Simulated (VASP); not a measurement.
**InP: single point with LDA**

The system is InP, a slab with vacuum.

```
In P
1.0
     4.01200    0.00000    0.00000
    -2.00600    3.47449    0.00000
     0.00000    0.00000   28.00000
In P
1 1
Direct
  0.33333 0.66667 0.51275
  0.66667 0.33333 0.48725
```

* Program: VASP 6.6.1
* Task: single point
* Functional: LDA
* Potentials or basis: VASP PAW LDA potentials, release 64 (In_d, P)
* Cutoff: 400 eV
* k mesh: 9 × 9 × 1
* Occupations: gaussian, width 0.02 eV
* Spin: no spin polarisation

The largest force is 0.332 eV/Å and the band gap on the k mesh is 1.50 eV (least direct gap 1.56 eV).

Forces on the atoms (eV/Å):
```
In   0.000  0.000 -0.332
P    0.000  0.000  0.332
```

Levels at points of the mesh, in eV from the valence-band top:
| k point | band 7 | band 8 | band 9 | band 10 | band 11 | band 12 |
| --- | --- | --- | --- | --- | --- | --- |
| (0.00, 0.00, 0.00) | -2.81 | 0.00 | 0.00 | 1.56 | 2.98 | 4.41 |

Wall time 2.9 min on 1 thread of Intel(R) Xeon(R) Processor (Emerald Rapids), with other jobs on the host, peak memory 0.31 GiB.

Caveat: spin-orbit coupling is left out, which moves the levels of the heavy elements.
